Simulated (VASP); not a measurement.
# NbP in VASP: further runs

NbP is run at these levels: PBE; tasks: single point.

Program: VASP 6.6.1. These are calculated values, not measurements. Logs are shortened: lines on timing, memory, paths and dates and some standing lists are left out, and cuts for length are marked.

### 1 The cell of the first run

The cell holds a disordered packing, 22 atoms: a = 7.100 Å, b = 7.257 Å, c = 7.114 Å, α = 87.90°, β = 88.43°, γ = 89.87°.

### 2 Single point, PBE

INCAR reads:

```
SYSTEM = NbP
PREC = Accurate
ENCUT = 400
EDIFF = 1E-6
ISMEAR = -1
SIGMA = 0.05
LREAL = .FALSE.
LASPH = .TRUE.
NELM = 120
ALGO = Normal
ISIF = 2
LWAVE = .FALSE.
LCHARG = .TRUE.
GGA = PE
LELF = .TRUE.
LVHAR = .TRUE.
NBANDS = 116
ISYM = 0
GGA_COMPAT = .FALSE.
```

KPOINTS reads:

```
Automatic mesh
0
Gamma
  1 1 1
  0.25 0.25 0.25
```

POSCAR reads:

```
NbP
1.0
    7.0993410000      0.0072470000      0.0970110000
    0.0072470000      7.2553080000      0.1316980000
    0.0970110000      0.1316980000      7.1123290000
Nb P
11 11
Direct
    0.0993173508      0.6664516333      0.3661284197
    0.4619795685      0.1365621342      0.6494608081
    0.0989310387      0.7886487707      0.8529082576
    0.4712836726      0.6813519932      0.1215814967
    0.4442438421      0.5403523819      0.5846300323
    0.8384423226      0.3129247204      0.4739903500
    0.7476708800      0.8728754159      0.5433996028
    0.6122642983      0.0883885940      0.1410913397
    0.8346072501      0.4651216989      0.0671036616
    0.0006495173      0.0916244786      0.1590113772
    0.1201995724      0.3056504514      0.8058797289
    0.5635250570      0.3802894583      0.2846739106
    0.3098464696      0.0525621596      0.9911075757
    0.8576249553      0.5709075064      0.7016279152
    0.0742170856      0.0202732256      0.5101038187
    0.4209697005      0.8721958444      0.4091158972
    0.8238587299      0.7729470750      0.1671809694
    0.1866451454      0.3483790586      0.4629759875
    0.4559659248      0.7953359525      0.7881540822
    0.5158406652      0.4042345932      0.8975552022
    0.8389389437      0.0823832315      0.8359086014
    0.1693757222      0.5174904824      0.0652682448
```

Potentials or basis: VASP PAW PBE potentials, release 64 (Nb_sv, P).

Run with:

```
$ cat potpaw_PBE.64/Nb_sv/POTCAR potpaw_PBE.64/P/POTCAR > POTCAR
$ mpirun -np 1 vasp_std > vasp.out
```

OUTCAR:

```text
SYSTEM = NbP
   PREC = Accurate
   ENCUT = 400
   EDIFF = 1E-6
   ISMEAR = -1
   LREAL = .FALSE.
   LASPH = .TRUE.
   NELM = 120
   ISIF = 2
   GGA = PE
   ISYM = 0

 ion  position               nearest neighbor table
   1  0.099  0.666  0.366-  18 2.47  22 2.47  17 2.55  16 2.76  15 2.80  14 2.96
   2  0.462  0.137  0.649-  19 2.63  16 2.64  13 2.68  20 2.71  18 2.81   7 2.89  11 2.93   5 2.95

   3  0.099  0.789  0.853-  22 2.49  19 2.56  14 2.61  13 2.67  21 2.82  15 2.92  17 2.93
   4  0.471  0.681  0.122-  19 2.49  22 2.50  16 2.53  12 2.53  17 2.62  20 2.62   9 3.04
   5  0.444  0.540  0.585-  19 2.39  20 2.47  18 2.49  12 2.59  16 2.68   2 2.95
   6  0.838  0.313  0.474-  12 2.44  18 2.48  14 2.53  15 2.71  10 3.01
   7  0.748  0.873  0.543-  16 2.53  14 2.56  15 2.56  21 2.72  19 2.72  17 2.84   2 2.89
   8  0.612  0.088  0.141-  12 2.41  13 2.44  21 2.67  17 2.74  16 2.76  10 2.76  20 2.91
   9  0.835  0.465  0.067-  17 2.37  22 2.41  12 2.50  20 2.64  14 2.68  11 2.97  10 3.01   4 3.04

  10  0.001  0.092  0.159-  13 2.49  15 2.60  21 2.60  17 2.63   8 2.76   6 3.01  11 3.01   9 3.01

  11  0.120  0.306  0.806-  22 2.48  18 2.48  21 2.57  13 2.61  14 2.77   2 2.93   9 2.97  20 3.00
                            10 3.01
  12  0.564  0.380  0.285-   8 2.41   6 2.44   9 2.50   4 2.53   5 2.59  20 2.78  18 2.94
  13  0.310  0.053  0.991-   8 2.44  10 2.49  19 2.60  11 2.61   3 2.67   2 2.68
  14  0.858  0.571  0.702-   6 2.53   7 2.56   3 2.61   9 2.68  11 2.77   1 2.96
  15  0.074  0.020  0.510-  18 2.52   7 2.56  10 2.60   6 2.71  16 2.77   1 2.80  21 2.87   3 2.92

  16  0.421  0.872  0.409-   4 2.53   7 2.53   2 2.64   5 2.68  19 2.75   8 2.76   1 2.76  15 2.77

  17  0.824  0.773  0.167-   9 2.37   1 2.55   4 2.62  10 2.63   8 2.74   7 2.84   3 2.93
  18  0.187  0.348  0.463-   1 2.47  11 2.48   6 2.48   5 2.49  15 2.52   2 2.81  12 2.94
  19  0.456  0.795  0.788-   5 2.39   4 2.49   3 2.56  13 2.60   2 2.63   7 2.72  16 2.75  20 2.95

  20  0.516  0.404  0.898-   5 2.47   4 2.62   9 2.64   2 2.71  12 2.78  22 2.84   8 2.91  19 2.95
                            11 3.00
  21  0.839  0.082  0.836-  11 2.57  10 2.60   8 2.67   7 2.72   3 2.82  15 2.87
  22  0.169  0.517  0.065-   9 2.41   1 2.47  11 2.48   3 2.49   4 2.50  20 2.84

IMPORTANT INFORMATION: All symmetrisations will be switched off!
NOSYMM: (Re-)initialisation of all symmetry stuff for point group C_1.

----------------------------------------------------------------------------------------

                                     Primitive cell

  volume of cell :     366.1496

  direct lattice vectors                    reciprocal lattice vectors
     7.099341000  0.007247000  0.097011000     0.140884485 -0.000105877 -0.001919681
     0.007247000  7.255308000  0.131698000    -0.000105877  0.137876546 -0.002551597
     0.097011000  0.131698000  7.112329000    -0.001919681 -0.002551597  0.140674352

  length of vectors
     7.100007485  7.256506808  7.114209675     0.140897602  0.137900195  0.140710586

  position of ions in fractional coordinates (direct lattice)
     0.099317351  0.666451633  0.366128420
     0.461979568  0.136562134  0.649460808
     0.098931039  0.788648771  0.852908258
     0.471283673  0.681351993  0.121581497
     0.444243842  0.540352382  0.584630032
     0.838442323  0.312924720  0.473990350
[... 14 lines left out ...]
     0.838938944  0.082383232  0.835908601
     0.169375722  0.517490482  0.065268245

  ion indices of the primitive-cell ions
   primitive index   ion index
                 1           1
                 2           2
                 3           3
                 4           4
                 5           5
                 6           6
[... 14 lines left out ...]
                21          21
                22          22

----------------------------------------------------------------------------------------

 KPOINTS: Automatic mesh

Automatic generation of k-mesh.
 Grid dimensions read from file:
 generate k-points for:    1    1    1

 Generating k-lattice:

  Cartesian coordinates                     Fractional coordinates (reciprocal lattice)
     0.140884485 -0.000105877 -0.001919681     1.000000000 -0.000000000 -0.000000000
    -0.000105877  0.137876546 -0.002551597    -0.000000000  1.000000000 -0.000000000
    -0.001919681 -0.002551597  0.140674352     0.000000000 -0.000000000  1.000000000

  Length of vectors
     0.140897602  0.137900195  0.140710586

  Shift w.r.t. Gamma in fractional coordinates (k-lattice)
     0.250000000  0.250000000  0.250000000

 Subroutine IBZKPT returns following result:
 ===========================================

 Found      1 irreducible k-points:

 Following reciprocal coordinates:
            Coordinates               Weight
  0.250000  0.250000  0.250000      2.000000
   k-points           NKPTS =      1   k-points in BZ     NKDIM =      1   number of bands    NBANDS=    116
   number of dos      NEDOS =    301   number of ions     NIONS =     22
   total plane-waves  NPLWV = 110592
   dimension x,y,z NGX =    48 NGY =   48 NGZ =   48
   dimension x,y,z NGXF=    96 NGYF=   96 NGZF=   96
   ions per type =              11  11
   NGX,Y,Z   is equivalent  to a cutoff of  11.24, 11.00, 11.22 a.u.
   NGXF,Y,Z  is equivalent  to a cutoff of  22.48, 21.99, 22.43 a.u.
 SYSTEM =  NbP
   PREC   = accura    normal or accurate (medium, high low for compatibility)
   ISTART =      0    job   : 0-new  1-cont  2-samecut
   ICHARG =      2    charge: 1-file 2-atom 10-const
   ISPIN  =      1    spin polarized calculation?
   LNONCOLLINEAR =      F non collinear calculations
   LSORBIT =      F    spin-orbit coupling
   LASPH  =      T    aspherical Exc in radial PAW
   ENCUT  =  400.0 eV  29.40 Ry    5.42 a.u.  11.58 11.83 11.60*2*pi/ulx,y,z
   NELM   =    120;   NELMIN=  2; NELMDL= -5     # of ELM steps
   EDIFF  = 0.1E-05   stopping-criterion for ELM
   LREAL  =      F    real-space projection
   EDIFFG = 0.1E-04   stopping-criterion for IOM
   NSW    =      0    number of steps for IOM
   IBRION =     -1    ionic relax: 0-MD 1-quasi-New 2-CG
   NFREE  =      0    steps in history (QN), initial steepest desc. (CG)
   ISIF   =      2    stress and relaxation
   ISYM   =      0    0-nonsym 1-usesym 2-fastsym
   POTIM  = 0.5000    time-step for ionic-motion
   TEBEG  =    0.0;   TEEND  =   0.0 temperature during run
   PSTRESS=    0.0 pullay stress
   NELECT =     198.0000    total number of electrons
   NUPDOWN=      -1.0000    fix difference up-down
   EMIN   =  10.00;   EMAX   =-10.00  energy-range for DOS
   EFERMI =   0.00;   METHOD = LEGACY
   ISMEAR =    -1;   SIGMA  =   0.05  broadening in eV -4-tet -1-fermi 0-gaus
   EFERMI_NEDOS =   21; number of points for ismear=-14 and -15
   IALGO  =     38    algorithm
   IMIX   =      4    mixing-type and parameters
     AMIX     =   0.40;   BMIX     =  1.00
     AMIX_MAG =   1.60;   BMIX_MAG =  1.00
  volume/ion in A,a.u.               =      16.64       112.31
  Fermi-wavevector in a.u.,A,eV,Ry     =   1.333758  2.520437 24.203547  1.778911
  Thomas-Fermi vector in A             =   2.462592
   LORBIT       =      0    0 simple, 1 ext, 2 COOP (PROOUT), +10 PAW based schemes
   GGA     = PE    functional components
   LHFCALC =     F    Hartree Fock is set to
   AEXX    =    0.0000 exact exchange contribution
   IVDW    =     0    specifies the selected vdW correction
   LEPSILON=     F    determine dielectric tensor
   LRPA    =     F    only Hartree local field effects (RPA)
 non-spin polarized calculation
  energy-cutoff  :      400.00
  volume of cell :      366.15
 maximum number of plane-waves:      6647
 NGX is ok and might be reduce to    48

 number of electron     198.0000002 magnetization

 Free energy of the ion-electron system (eV)
  ---------------------------------------------------
  ext. energy  EPLUGINS =         0.00000000
  ---------------------------------------------------
  free energy    TOTEN  =      -182.75270062 eV

  energy without entropy =     -182.68105048  energy(sigma->0) =     -182.71687555

 E-fermi :  10.4749     XC(G=0): -11.7988

 val. band max:       10.3629122556   @ k =   0.2500   0.2500   0.2500
 cond. band min:      10.5965568961   @ k =   0.2500   0.2500   0.2500
 fundamental gap:      0.2336446405
 Fermi energy:        10.4748628067

 k-point     1 :       0.2500    0.2500    0.2500
  band No.  band energies     occupation
      1     -45.0528      2.00000
      2     -44.9205      2.00000
      3     -44.9118      2.00000
      4     -44.8849      2.00000
      5     -44.6097      2.00000
      6     -44.5769      2.00000
[... 103 lines left out ...]
    110      11.8266      0.00000
    111      11.9593      0.00000
 [bands above 111 left out]

------------------------ aborting loop because EDIFF is reached ----------------------------------------

  FORCE on cell =-STRESS in cart. coord.  units (eV):
  Direction    XX          YY          ZZ          XY          YZ          ZX
  --------------------------------------------------------------------------------------
  -------------------------------------------------------------------------------------
  Total       -1.6921640     -6.7595948     -8.6004801     -3.4071965      5.7836631     -3.8813840
  in kB       -7.4044789    -29.5782666    -37.6335125    -14.9090247     25.3078379    -16.9839485
  external PRESSURE =     -24.8720860 kB  Pullay stress =       0.0000000 kB

 VOLUME and BASIS-vectors are now :
 -----------------------------------------------------------------------------
  energy-cutoff  :      400.00
  volume of cell :      366.15
      direct lattice vectors                 reciprocal lattice vectors
     7.099341000  0.007247000  0.097011000     0.140884485 -0.000105877 -0.001919681
     0.007247000  7.255308000  0.131698000    -0.000105877  0.137876546 -0.002551597
     0.097011000  0.131698000  7.112329000    -0.001919681 -0.002551597  0.140674352

 POSITION                                       TOTAL-FORCE (eV/Angst)
 -----------------------------------------------------------------------------------
      0.74544      4.88425      2.70143        -0.283056      1.181001      0.249848
      3.34375      1.07968      4.68198        -0.878905     -0.528924      0.021883
      0.79080      5.83493      6.17962        -0.551694      0.796328     -0.202441
      3.36254      4.96285      1.00018        -0.561986      0.396431      0.708386
      3.21447      4.00064      4.27234         0.806770     -0.062483     -1.123811
      6.00064      2.33886      3.49373         0.238810     -0.910316      0.116450
[... 14 lines left out ...]
      6.03760      0.71388      6.03749        -0.933122     -0.236059     -0.545715
      1.21254      3.76438      0.54879         1.272674     -0.020687      0.280643
 -----------------------------------------------------------------------------------
    total drift:                               -0.000620      0.001076     -0.001028

  FREE ENERGIE OF THE ION-ELECTRON SYSTEM (eV)
  ---------------------------------------------------
  free  energy   TOTEN  =      -182.7527006227 eV

  energy  without entropy=     -182.6810504814  energy(sigma->0) =     -182.71687555
```

Run time: 1.8 min. Hardware: 1 thread of Intel Xeon 8481C, shared host; peak memory 0.31 GiB.

Results:

```
Free energy   : -182.7527 eV
Pressure      : -2.5 GPa
Largest force : 2.163 eV/Å
```

Forces on the atoms (eV/Å):
```
Nb  -0.283  1.181  0.250
Nb  -0.879 -0.529  0.022
Nb  -0.552  0.796 -0.202
Nb  -0.562  0.396  0.708
Nb   0.807 -0.062 -1.124
Nb   0.239 -0.910  0.116
Nb   0.238 -0.384  0.354
Nb   0.256 -0.253 -0.738
Nb  -0.359 -0.338 -0.101
Nb   0.217 -1.263  0.728
Nb   0.277 -0.679  0.035
P   -0.448  0.352  0.476
P   -0.515  0.416 -0.513
P   -0.263  0.056  0.055
P    0.477 -0.165  0.201
P   -0.125 -0.152 -0.225
P    0.007  2.128  0.383
P    0.484 -0.554 -0.389
P    0.545  0.456  0.220
P    0.099 -0.236  0.010
P   -0.933 -0.236 -0.546
P    1.273 -0.021  0.281
```

Stress tensor (GPa, compression positive):
```
-0.74 -1.49 -1.70
-1.49 -2.96  2.53
-1.70  2.53 -3.76
```

Caveat: the k points lie up to 0.89 Å⁻¹ apart, too coarse for converged energies, forces and pressures; the atoms stand as in a frame of molecular dynamics.

(Continued in part 2 of 3.)
